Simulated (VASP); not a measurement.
# Ge (Fd-3m) in VASP: single point with r2SCAN

Aim: the single point of Ge with r2SCAN.

Program: VASP 6.6.1. These are calculated values, not measurements. Logs are shortened: lines on timing, memory, paths and dates and some standing lists are left out, and cuts for length are marked.

**What was measured.**

“Electronic and optical properties of SixGe1-x-ySny alloys lattice-matched to Ge”, 2021, arxiv:2109.02782 reports, for a bulk crystal of Ge at 300 K: band gap 0.807 eV (direct).

The results are compared with them further down.

### 1 The cell of the first run

It takes space group Fd-3m (No. 227, cubic). Conventional cell: a = 5.672 Å, b = 5.672 Å, c = 5.672 Å, α = 90.00°, β = 90.00°, γ = 90.00°. Within 3.2 Å of Ge (site symmetry -43m) lie 4 Ge at 2.46 Å.

### 2 Single point, r2SCAN

Contents of POSCAR:

```
Ge
1.0
    0.0000000000      2.8358564946      2.8358564946
    2.8358564946      0.0000000000      2.8358564946
    2.8358564946      2.8358564946      0.0000000000
Ge
2
Direct
    0.0000000000      0.0000000000      0.0000000000
    0.2500000000      0.2500000000      0.2500000000
```

Contents of INCAR.step1:

```
PREC = Accurate ; ENCUT = 550
ISMEAR = 0 ; SIGMA = 0.01
LREAL = False ; LASPH = True
NELM = 120 ; NBANDS = 21
GGA = PE ; ALGO = Normal
EDIFF = 1E-5 ; LWAVE = True
LCHARG = False ; GGA_COMPAT = False
```

Contents of INCAR.step2:

```
PREC = Accurate ; ENCUT = 550
EDIFF = 1E-6 ; ISMEAR = 0
SIGMA = 0.01 ; LREAL = False
LASPH = True ; NELM = 120
ALGO = Normal ; ISIF = 2
LWAVE = False ; LCHARG = False
METAGGA = R2SCAN ; LMIXTAU = True
NBANDS = 21 ; ISTART = 1
GGA_COMPAT = False
```

Contents of KPOINTS:

```
regular mesh
0
Gamma
  6 6 6
```

Potentials or basis: VASP PAW PBE potentials, release 64 (Ge_d).

Command:

```
> cat potpaw_PBE.64/Ge_d/POTCAR > POTCAR
> cp INCAR.step1 INCAR
> mpirun -np 1 vasp_std > vasp.out
> cp INCAR.step2 INCAR
> mpirun -np 1 vasp_std > vasp.out
```

OUTCAR:

```text
PREC = Accurate
   ENCUT = 550
   EDIFF = 1E-6
   ISMEAR = 0
   LREAL = False
   LASPH = True
   NELM = 120
   ISIF = 2
   METAGGA = R2SCAN
   ISTART = 1

 ion  position               nearest neighbor table
   1  0.000  0.000  0.000-   2 2.46   2 2.46   2 2.46   2 2.46
   2  0.250  0.250  0.250-   1 2.46   1 2.46   1 2.46   1 2.46

  LATTYP: Found a face centered cubic cell.
 ALAT       =     5.6717129892

  Lattice vectors:

 A1 = (   0.0000000000,   2.8358564946,   2.8358564946)
 A2 = (   2.8358564946,   0.0000000000,   2.8358564946)
 A3 = (   2.8358564946,   2.8358564946,   0.0000000000)

Analysis of symmetry for initial positions (statically):
=====================================================================
 Subroutine PRICEL returns:
 Original cell was already a primitive cell.

 Routine SETGRP: Setting up the symmetry group for a
 face centered cubic supercell.

 Subroutine GETGRP returns: Found 48 space group operations
 (whereof 24 operations were pure point group operations)
 out of a pool of 48 trial point group operations.

The static configuration has the point symmetry T_d .
 The point group associated with its full space group is O_h .

Analysis of symmetry for dynamics (positions and initial velocities):
=====================================================================
 Subroutine PRICEL returns:
 Original cell was already a primitive cell.

 Routine SETGRP: Setting up the symmetry group for a
 face centered cubic supercell.

 Subroutine GETGRP returns: Found 48 space group operations
 (whereof 24 operations were pure point group operations)
 out of a pool of 48 trial point group operations.

The dynamic configuration has the point symmetry T_d .
 The point group associated with its full space group is O_h .

 Subroutine INISYM returns: Found 48 space group operations
 (whereof 24 operations are pure point group operations),
 and found     1 'primitive' translations

----------------------------------------------------------------------------------------

                                     Primitive cell

  volume of cell :      45.6124

  direct lattice vectors                    reciprocal lattice vectors
     0.000000000  2.835856495  2.835856495    -0.176313576  0.176313576  0.176313576
     2.835856495  0.000000000  2.835856495     0.176313576 -0.176313576  0.176313576
     2.835856495  2.835856495  0.000000000     0.176313576  0.176313576 -0.176313576
[... 71 lines left out ...]
   LSORBIT =      F    spin-orbit coupling
   LASPH  =      T    aspherical Exc in radial PAW
   ENCUT  =  550.0 eV  40.42 Ry    6.36 a.u.   7.67  7.67  7.67*2*pi/ulx,y,z
   NELM   =    120;   NELMIN=  2; NELMDL=  0     # of ELM steps
   EDIFF  = 0.1E-05   stopping-criterion for ELM
   LREAL  =      F    real-space projection
   EDIFFG = 0.1E-04   stopping-criterion for IOM
   NSW    =      0    number of steps for IOM
   IBRION =     -1    ionic relax: 0-MD 1-quasi-New 2-CG
   NFREE  =      0    steps in history (QN), initial steepest desc. (CG)
   ISIF   =      2    stress and relaxation
   ISYM   =      2    0-nonsym 1-usesym 2-fastsym
   POTIM  = 0.5000    time-step for ionic-motion
   TEBEG  =    0.0;   TEEND  =   0.0 temperature during run
   PSTRESS=    0.0 pullay stress
   NELECT =      28.0000    total number of electrons
   NUPDOWN=      -1.0000    fix difference up-down
   EMIN   =  10.00;   EMAX   =-10.00  energy-range for DOS
   EFERMI =   0.00;   METHOD = LEGACY
   ISMEAR =     0;   SIGMA  =   0.01  broadening in eV -4-tet -1-fermi 0-gaus
   EFERMI_NEDOS =   21; number of points for ismear=-14 and -15
   IALGO  =     38    algorithm
   IMIX   =      4    mixing-type and parameters
     AMIX     =   0.40;   BMIX     =  1.00
     AMIX_MAG =   1.60;   BMIX_MAG =  1.00
  volume/ion in A,a.u.               =      22.81       153.90
  Fermi-wavevector in a.u.,A,eV,Ry     =   1.391340  2.629251 26.338524  1.935827
  Thomas-Fermi vector in A             =   2.515188
   LORBIT       =      0    0 simple, 1 ext, 2 COOP (PROOUT), +10 PAW based schemes
   METAGGA = R2SCAN    functional components
   LHFCALC =     F    Hartree Fock is set to
   AEXX    =    0.0000 exact exchange contribution
   IVDW    =     0    specifies the selected vdW correction
   LEPSILON=     F    determine dielectric tensor
   LRPA    =     F    only Hartree local field effects (RPA)
 non-spin polarized calculation
 Gauss-broadening in eV      SIGMA  =   0.01
  energy-cutoff  :      550.00
  volume of cell :       45.61
 maximum number of plane-waves:      1363
 NGX is ok and might be reduce to    32

 number of electron      28.0000019 magnetization

 Free energy of the ion-electron system (eV)
  ---------------------------------------------------
  ext. energy  EPLUGINS =         0.00000000
  ---------------------------------------------------
  free energy    TOTEN  =       -27.70581189 eV

  energy without entropy =      -27.70581189  energy(sigma->0) =      -27.70581189

 E-fermi :   4.8188     XC(G=0): -10.7762

 val. band max:        4.7361598279   @ k =   0.0000   0.0000   0.0000
 cond. band min:       5.0712420796   @ k =   0.0000   0.0000   0.0000
 fundamental gap:      0.3350822517
 Fermi energy:         4.8188474398

 k-point     1 :       0.0000    0.0000    0.0000
  band No.  band energies     occupation
      1     -20.7467      2.00000
      2     -20.7467      2.00000
      3     -20.7467      2.00000
      4     -20.7079      2.00000
      5     -20.7079      2.00000
      6     -20.4944      2.00000
[... 373 lines left out ...]
     20      16.3641      0.00000
     21      18.3599      0.00000

------------------------ aborting loop because EDIFF is reached ----------------------------------------

  FORCE on cell =-STRESS in cart. coord.  units (eV):
  Direction    XX          YY          ZZ          XY          YZ          ZX
  --------------------------------------------------------------------------------------
  -------------------------------------------------------------------------------------
  Total        0.0349194      0.0349194      0.0349194      0.0000000      0.0000000      0.0000000
  in kB        1.2265767      1.2265767      1.2265767      0.0000000      0.0000000      0.0000000
  external PRESSURE =       1.2265767 kB  Pullay stress =       0.0000000 kB

 VOLUME and BASIS-vectors are now :
 -----------------------------------------------------------------------------
  energy-cutoff  :      550.00
  volume of cell :       45.61
      direct lattice vectors                 reciprocal lattice vectors
     0.000000000  2.835856495  2.835856495    -0.176313576  0.176313576  0.176313576
     2.835856495  0.000000000  2.835856495     0.176313576 -0.176313576  0.176313576
     2.835856495  2.835856495  0.000000000     0.176313576  0.176313576 -0.176313576

 POSITION                                       TOTAL-FORCE (eV/Angst)
 -----------------------------------------------------------------------------------
      0.00000      0.00000      0.00000        -0.000000      0.000000      0.000000
      1.41793      1.41793      1.41793         0.000000      0.000000     -0.000000
 -----------------------------------------------------------------------------------
    total drift:                               -0.000000      0.000000      0.000000

  FREE ENERGIE OF THE ION-ELECTRON SYSTEM (eV)
  ---------------------------------------------------
  free  energy   TOTEN  =       -27.7058118898 eV

  energy  without entropy=      -27.7058118898  energy(sigma->0) =      -27.70581189
```

OUTCAR.step1:

```text
PREC = Accurate
   ENCUT = 550
   ISMEAR = 0
   LREAL = False
   LASPH = True
[... 597 lines left out ...]
      0.00000      0.00000      0.00000        -0.000000     -0.000000     -0.000000
      1.41793      1.41793      1.41793         0.000000      0.000000      0.000000
 -----------------------------------------------------------------------------------
    total drift:                               -0.000000      0.000000      0.000000

  FREE ENERGIE OF THE ION-ELECTRON SYSTEM (eV)
  ---------------------------------------------------
  free  energy   TOTEN  =        -8.9718304745 eV

  energy  without entropy=       -8.9717590565  energy(sigma->0) =       -8.97179477
```

OSZICAR.step1:

```text
N       E                     dE             d eps       ncg     rms          rms(c)
DAV:   1     0.188719060465E+03    0.18872E+03   -0.15013E+04   764   0.379E+03
DAV:   2     0.190005089893E+02   -0.16972E+03   -0.16422E+03   677   0.628E+02
DAV:   3    -0.811725697704E+01   -0.27118E+02   -0.26929E+02   762   0.145E+02
DAV:   4    -0.904386805360E+01   -0.92661E+00   -0.92615E+00   757   0.310E+01
DAV:   5    -0.905968817492E+01   -0.15820E-01   -0.15819E-01   777   0.446E+00    0.319E+00
DAV:   6    -0.900056623325E+01    0.59122E-01   -0.22206E-02   745   0.144E+00    0.190E+00
DAV:   7    -0.896980712602E+01    0.30759E-01   -0.49395E-02   752   0.198E+00    0.150E-01
DAV:   8    -0.897166017120E+01   -0.18530E-02   -0.61319E-03   742   0.945E-01    0.429E-02
DAV:   9    -0.897180799863E+01   -0.14783E-03   -0.22035E-04   760   0.206E-01    0.159E-02
DAV:  10    -0.897182853365E+01   -0.20535E-04   -0.39618E-05   629   0.749E-02    0.620E-03
DAV:  11    -0.897183047446E+01   -0.19408E-05   -0.84330E-06   505   0.506E-02
   1 F= -.89718305E+01 E0= -.89717948E+01  d E =-.714179E-04
```

It used 53 s of CPU time on 1 thread of Intel Xeon 8481C, on a shared host.

What came out:

- Free energy: -27.7058 eV
- Pressure: 0.1 GPa
- Band gap on the k mesh: 0.34 eV

Levels at points of the mesh, in eV from the valence-band top:
```tsv
k point	band 10	band 11	band 12	band 13	band 14	band 15	band 16	band 17	band 18	band 19
(0.00, 0.00, 0.00)	-25.21	-13.25	0.00	0.00	0.00	0.33	2.71	2.71	2.71	7.04
(0.50, 0.00, 0.00)	-25.19	-11.07	-7.83	-1.47	-1.47	0.42	3.99	3.99	7.64	11.15
(0.50, 0.50, 0.00)	-25.17	-9.19	-9.19	-3.20	-3.20	0.98	0.98	10.04	10.04	12.27
```

Caveat: the PAW data sets were made with another functional, which shifts forces and pressure a little.

### 3 Against experiment

Step 2. Against the measured gap of Ge, 0.807 eV (direct; 300 K; “Electronic and optical properties of SixGe1-x-ySny alloys lattice-matched to Ge”, 2021, arxiv:2109.02782), the calculated 0.34 eV is off by -0.47 eV. 3 values of this kind are on record (0.666 to 0.807 eV); this one was drawn at random among those near their median. Spin-orbit coupling on Ge is left out. The value is that of r2SCAN on a finite k mesh, which can miss the band edges, without temperature or zero-point motion.
